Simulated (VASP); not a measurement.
# Si in VASP: settings compared, part 2 of 2

VASP 6.6.1. The steps go on from the part before.

## Step 4: Molecular dynamics, PBEsol

The input, INCAR:

```
  PREC = Accurate
  ENCUT = 520
  EDIFF = 1E-5
  ISMEAR = -1
  SIGMA = 0.026
  LREAL = Auto
  LASPH = T
  NELM = 60
  ALGO = Normal
  ISIF = 2
  LWAVE = F
  LCHARG = T
  GGA = PS
  NBANDS = 46
  IBRION = 0
  NSW = 20
  POTIM = 3.0
  TEBEG = 300.0
  TEEND = 300.0
  ISYM = 0
  NELMIN = 4
  RANDOM_SEED = 6212 0 0
  MDALGO = 1
  ANDERSEN_PROB = 0.0
```

The input, KPOINTS:

```
regular mesh
0
Gamma
  2 2 2
```

The input, POSCAR:

```
Si
1.0
    0.0000000000      5.4442394761      5.4442394761
    5.4442394761      0.0000000000      5.4442394761
    5.4442394761      5.4442394761      0.0000000000
Si
16
Direct
    0.1250000000      0.1250000000      0.1250000000
    0.0000000000      0.0000000000      0.0000000000
    0.1250000000      0.1250000000      0.6250000000
    0.0000000000      0.0000000000      0.5000000000
    0.1250000000      0.6250000000      0.1250000000
    0.0000000000      0.5000000000      0.0000000000
    0.1250000000      0.6250000000      0.6250000000
    0.0000000000      0.5000000000      0.5000000000
    0.6250000000      0.1250000000      0.1250000000
    0.5000000000      0.0000000000      0.0000000000
    0.6250000000      0.1250000000      0.6250000000
    0.5000000000      0.0000000000      0.5000000000
    0.6250000000      0.6250000000      0.1250000000
    0.5000000000      0.5000000000      0.0000000000
    0.6250000000      0.6250000000      0.6250000000
    0.5000000000      0.5000000000      0.5000000000
```

Potentials or basis: VASP PAW PBE potentials, release 64 (Si).

Launch:

```console
$ cat potpaw_PBE.64/Si/POTCAR > POTCAR
$ mpirun -np 1 vasp_std > vasp.out
```

OUTCAR:

```text
PREC = Accurate
   ENCUT = 520
   EDIFF = 1E-5
   ISMEAR = -1
   LREAL = Auto
   LASPH = T
   NELM = 60
   ISIF = 2
   GGA = PS
   IBRION = 0
   NSW = 20
   POTIM = 3.0
   TEBEG = 300.0
   ISYM = 0
   NELMIN = 4

 ion  position               nearest neighbor table
   1  0.125  0.125  0.125-   4 2.36   6 2.36  10 2.36   2 2.36
   2  0.000  0.000  0.000-   3 2.36   5 2.36   9 2.36   1 2.36
   3  0.125  0.125  0.625-   2 2.36   8 2.36  12 2.36   4 2.36
   4  0.000  0.000  0.500-   1 2.36   7 2.36  11 2.36   3 2.36
   5  0.125  0.625  0.125-   2 2.36   8 2.36  14 2.36   6 2.36
   6  0.000  0.500  0.000-   1 2.36   7 2.36  13 2.36   5 2.36
[... 8 lines left out ...]
  15  0.625  0.625  0.625-   8 2.36  12 2.36  14 2.36  16 2.36
  16  0.500  0.500  0.500-   7 2.36  11 2.36  13 2.36  15 2.36

IMPORTANT INFORMATION: All symmetrisations will be switched off!
[... 467 lines left out ...]

 E-fermi :   6.0063     XC(G=0):  -9.5134

 val. band max:        5.7682482444   @ k =   0.0000   0.0000   0.0000
 cond. band min:       6.2403982003   @ k =   0.0000   0.0000   0.0000
 fundamental gap:      0.4721499558
 Fermi energy:         6.0063094673

 k-point     1 :       0.0000    0.0000    0.0000
  band No.  band energies     occupation
      1      -6.2010      2.00000
      2      -3.9342      2.00000
      3      -3.8911      2.00000
      4      -3.8394      2.00000
      5      -3.8020      2.00000
      6      -2.2825      2.00000
[... 365 lines left out ...]
     43       9.9166      0.00000
     44       9.9475      0.00000
 [bands above 44 left out]

------------------------ aborting loop because EDIFF is reached ----------------------------------------

  FORCE on cell =-STRESS in cart. coord.  units (eV):
  Direction    XX          YY          ZZ          XY          YZ          ZX
  --------------------------------------------------------------------------------------
  -------------------------------------------------------------------------------------
  Total       -0.0275222      0.3223117     -0.0629693      0.0901310     -0.3600101     -0.1969117
  in kB       -0.1366319      1.6000923     -0.3126066      0.4474483     -1.7872430     -0.9775534
  external PRESSURE =       0.3836180 kB  Pullay stress =       0.0000000 kB
[... 37 lines left out ...]
  ENERGY OF THE ELECTRON-ION-THERMOSTAT SYSTEM (eV)
  ---------------------------------------------------
% ion-electron   TOTEN  =       -89.870434  see above
  kinetic energy EKIN   =         0.081309
  kin. lattice  EKIN_LAT=         0.000000  (temperature   41.94 K)
  nose potential ES     =         0.000000
  nose kinetic   EPS    =         0.000000
  ---------------------------------------------------
  total energy   ETOTAL =       -89.789125 eV
```

OSZICAR:

```text
N       E                     dE             d eps       ncg     rms          rms(c)
DAV:   1     0.142646567307E+03    0.14265E+03   -0.24070E+04   736   0.114E+03
[... 119 lines left out ...]
     19 T=    47. E= -.89789092E+02 F= -.89880729E+02 E0= -.89880719E+02  EK= 0.91638E-01 SP= 0.00E+00 SK= 0.00E+00
       N       E                     dE             d eps       ncg     rms          rms(c)
DAV:   1    -0.898703961983E+02    0.10334E-01   -0.49819E-04  1160   0.428E-01    0.213E-02
DAV:   2    -0.898704345815E+02   -0.38383E-04   -0.39413E-04   820   0.640E-02    0.118E-02
DAV:   3    -0.898704344746E+02    0.10695E-06   -0.46781E-06   510   0.995E-03    0.827E-03
DAV:   4    -0.898704341470E+02    0.32754E-06   -0.14406E-06   506   0.486E-03
     20 T=    42. E= -.89789125E+02 F= -.89870434E+02 E0= -.89870424E+02  EK= 0.81309E-01 SP= 0.00E+00 SK= 0.00E+00
```

Run time: 12 min. Hardware: 1 thread of Intel Xeon 6975P-C (Granite Rapids), shared host; peak memory 0.66 GiB.

The path:
```csv
step,potential energy change (eV),largest force (eV/Å),pressure (GPa),volume (Å³),temperature (K)
1,0.0000,0.0001,0.16,322.73,300
2,0.0266,0.4468,0.21,322.73,287
3,0.0996,0.8627,0.27,322.73,249
4,0.2006,1.2173,0.36,322.73,198
5,0.3042,1.4919,0.44,322.73,146
6,0.3843,1.6714,0.49,322.73,105
7,0.4224,1.7441,0.50,322.73,85
8,0.4120,1.7121,0.45,322.73,91
9,0.3601,1.5807,0.35,322.73,117
10,0.2843,1.3599,0.23,322.73,155
11,0.2072,1.0681,0.11,322.73,194
12,0.1499,0.7197,0.00,322.73,223
13,0.1276,0.5572,-0.07,322.73,235
14,0.1464,0.5744,-0.10,322.73,225
15,0.2026,0.7314,-0.09,322.73,197
16,0.2837,0.9109,-0.05,322.73,155
17,0.3720,1.1355,0.00,322.73,110
18,0.4481,1.3582,0.04,322.73,72
19,0.4959,1.4871,0.06,322.73,47
20,0.5062,1.5077,0.04,322.73,42
```

Caveat: the k points lie up to 0.50 Å⁻¹ apart; the PAW data sets were made with another functional, which shifts forces and pressure a little.

## Step 5: Overview

```tsv
task	level	cell	smearing	gap on the mesh (eV)	pressure (GPa)	largest force (eV/Å)
single point	r2SCAN	as given, atomic positions A	fermi-dirac 0.02 eV	0.81	0.3	0.61
single point	r2SCAN	as given, atomic positions B	fermi-dirac 0.02 eV	0.80	0.3	0.88
molecular dynamics	PBEsol	as given, atomic positions C	fermi-dirac 0.026 eV	-	-	-
```

Alike in all rows: potentials or basis VASP PAW PBE potentials, release 64 (Si); no spin polarisation; k mesh 2 × 2 × 2; cutoff (eV) 520.

Caveats: all runs use coarse meshes; the PAW data sets were made with another functional, which shifts forces and pressure a little; the atoms stand as in a frame of molecular dynamics (at least some runs).

Total energies depend on the potentials used, so only differences within one code and one set of settings carry meaning.
